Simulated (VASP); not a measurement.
Here is a VASP 6.6.1 calculation.

The input POSCAR:

```
ZrO2
1.0
    0.0000000000      2.5447135857      2.5447135857
    2.5447135857      0.0000000000      2.5447135857
    2.5447135857      2.5447135857      0.0000000000
Zr O
1 2
Direct
    0.0000000000      0.0000000000      0.0000000000
    0.2500000000      0.2500000000      0.2500000000
    0.7500000000      0.7500000000      0.7500000000
```

INCAR.step1

```
ALGO = Normal
EDIFF = 1E-5
ENCUT = 660
GGA = PE
GGA_COMPAT = False
ISMEAR = 0
LASPH = True
LCHARG = False
LREAL = False
LWAVE = True
NBANDS = 19
NELM = 120
PREC = Accurate
SIGMA = 0.01
```

The input INCAR.step2:

```
ALGO = Normal
EDIFF = 1E-6
ENCUT = 660
GGA_COMPAT = False
ISIF = 2
ISMEAR = 0
ISTART = 1
LASPH = True
LCHARG = False
LMIXTAU = True
LREAL = False
LWAVE = False
METAGGA = R2SCAN
NBANDS = 19
NELM = 120
PREC = Accurate
SIGMA = 0.01
```

File KPOINTS:

```
k-points
0
Gamma
  8 8 8
```

Potentials or basis: VASP PAW PBE potentials, release 64 (Zr_sv, O).

Launch:

```bash
$ cat potpaw_PBE.64/Zr_sv/POTCAR potpaw_PBE.64/O/POTCAR > POTCAR
$ cp INCAR.step1 INCAR
$ mpirun -np 1 vasp_std > vasp.out
$ cp INCAR.step2 INCAR
$ mpirun -np 1 vasp_std > vasp.out
```

Task: Predict the pressure.

Result: 0.0 GPa.

Task: Estimate the band gap on the k mesh.

Result: 3.87 eV (least direct gap 4.28 eV).

Caveat: the PAW data sets were made with another functional, which shifts forces and pressure a little. A k mesh can miss the band edges.

Time and hardware: the r2SCAN single point behind this (3 atoms in its input) took 62 s of wall time on one MPI rank of AMD EPYC 9R45 (Zen 5). The host was shared, so the time is rough.
